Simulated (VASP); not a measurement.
Na:

```
Na
1.0
     3.14750    0.00000    0.00000
    -1.57375    2.72581    0.00000
     0.00000    0.00000   10.27967
Na
4
Direct
  0.00000 0.00000 0.00000
  0.00000 0.00000 0.50000
  0.33333 0.66667 0.25000
  0.66667 0.33333 0.75000
```

This isn't the form of Na at room conditions, which is bcc.

| Property | Result |
| --- | --- |
| Program | VASP 6.6.1 |
| Task | relaxation of cell and atoms |
| Functional | PBEsol |
| Potentials or basis | VASP PAW PBE potentials, release 64 (Na_pv) |
| Cutoff | 600 eV |
| k mesh | 6 × 6 × 2 |
| Occupations | gaussian, width 0.1 eV |
| Spin | no spin polarisation |

At the start: pressure 9.8 GPa; volume 22.05 Å³/atom.

Where does the relaxation end?

Over 5 steps the energy falls by 294.8 meV/atom and the volume is 35.56 Å³/atom (+61.3 %); space group P6_3/mmc (No. 194, to 0.1 Å) before and after.

The path:
| step | energy change (eV) | largest force (eV/Å) | pressure (GPa) | volume (Å³) |
| --- | --- | --- | --- | --- |
| 1 | 0.0000 | 0.0000 | 9.76 | 88.19 |
| 2 | -0.7804 | 0.0000 | 4.42 | 106.47 |
| 3 | -1.1526 | 0.0000 | 1.10 | 131.76 |
| 4 | -1.1788 | 0.0000 | -0.20 | 144.26 |
| 5 | -1.1793 | 0.0000 | 0.08 | 142.24 |

Final structure:
```
Na
1.0
     3.72458    0.00000    0.00000
    -1.86229    3.22558    0.00000
     0.00000    0.00000   11.83992
Na
4
Direct
  0.00000 0.00000 0.00000
  0.00000 0.00000 0.50000
  0.33333 0.66667 0.25000
  0.66667 0.33333 0.75000
```

Caveat: the k points lie up to 0.32 Å⁻¹ apart in the final cell, too coarse for converged energies and pressures of a metal; the volume moved by over 15 % at a fixed basis, so the end points are rough; the PAW data sets were made with another functional, which shifts forces and pressure a little.

The PBEsol cell relaxation behind this (4 atoms in its input) needed 90 s of wall time on one MPI rank of Intel Xeon 6975P-C (Granite Rapids). Launch command: `mpirun -np 1 vasp_std > vasp.out`. The host was shared, so the time is rough.
